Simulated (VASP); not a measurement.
Input of a VASP 6.6.1 run:

File INCAR:

```
SYSTEM = Br
PREC     = Accurate       ! precision mode
ENCUT    = 520            ! plane-wave cutoff, eV
EDIFF    = 1E-8           ! SCF threshold, eV
ISMEAR   = -1             ! smearing method
SIGMA    = 0.05           ! smearing width, eV
LREAL    = .False.        ! projectors in reciprocal space
LASPH    = .True.         ! aspherical terms in the spheres
NELM     = 100            ! most SCF steps
ALGO     = Normal         ! electronic algorithm
ISIF     = 2              ! what is computed and relaxed
LWAVE    = .False.        ! write WAVECAR
LCHARG   = .False.        ! write CHGCAR
GGA      = PE             ! functional
LEFG     = .True.       
NBANDS   = 14             ! bands
```

KPOINTS

```
Automatic mesh
0
Gamma
  14 14 14
  0 0 0
```

File POSCAR:

```
Br
1.0
    0.0000000000      3.5015491673      3.5015491673
    3.5015491673      0.0000000000      3.5015491673
    3.5015491673      3.5015491673      0.0000000000
Br
2
Direct
    0.0000000000      0.0000000000      0.0000000000
    0.2500000000      0.2500000000      0.2500000000
```

Potentials or basis: VASP PAW PBE potentials, release 64 (Br).

Command:

```bash
$ cat potpaw_PBE.64/Br/POTCAR > POTCAR
$ mpirun -np 1 vasp_std > vasp.out
```

Question: Estimate the pressure.

Answer: 0.0 GPa.

Question: Predict the band gap on the k mesh.

Answer: Zero (band 7 reaches -0.97 eV, above the bottom of band 8 at -2.17 eV).

Caveat: without QUAD_EFG the Cq values of the log hold for a quadrupole moment of 1 mb, not for the nuclei.

The VASP run behind this (2 atoms in its input) took 66 s on one MPI rank of Intel Xeon Platinum 8559C (Emerald Rapids). The host was shared with other jobs, which can slow a run.
